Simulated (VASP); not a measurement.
Input of a VASP 6.6.1 run:

The input INCAR:

```
PREC = Accurate
ENCUT = 400
EDIFF = 1E-6
ISMEAR = 0
SIGMA = 0.02
LREAL = F
LASPH = T
NELM = 120
ALGO = Normal
ISIF = 2
LWAVE = F
LCHARG = F
LDIPOL = T
IDIPOL = 3
DIPOL = 0.5 0.5 0.500
GGA = PE
IVDW = 12
NBANDS = 16
GGA_COMPAT = F
NELMDL = -8
```

The input KPOINTS:

```
Automatic mesh
0
Gamma
  6 6 1
```

Contents of POSCAR:

```
InSb
1.0
    4.6449374332      0.0000000000      0.0000000000
   -2.3224687166      4.0226338161      0.0000000000
    0.0000000000      0.0000000000     28.0000000000
In Sb
1 1
Direct
    0.3333333333      0.6666666667      0.5138337350
    0.6666666667      0.3333333333      0.4861662650
```

Potentials or basis: VASP PAW PBE potentials, release 64 (In_d, Sb).

Run with:

```bash
$ cat potpaw_PBE.64/In_d/POTCAR potpaw_PBE.64/Sb/POTCAR > POTCAR
$ mpirun -np 1 vasp_std > vasp.out
```

Q: What does it give for the largest force?

A: 0.016 eV/Å.

Q: Estimate the dispersion energy per atom.

A: -0.141 eV.

Q: Estimate the band gap on the k mesh.

A: 0.74 eV, direct.

Forces on the atoms (eV/Å):
```
In   0.000  0.000  0.016
Sb   0.000  0.000 -0.016
```

Caveat: spin-orbit coupling is left out, which moves the levels of the heavy elements.

Run time: the PBE+D3(BJ) single point behind this (2 atoms in its input) took 2.8 min of wall time on one MPI rank of Intel Xeon 8259CL. The host was shared with other jobs.
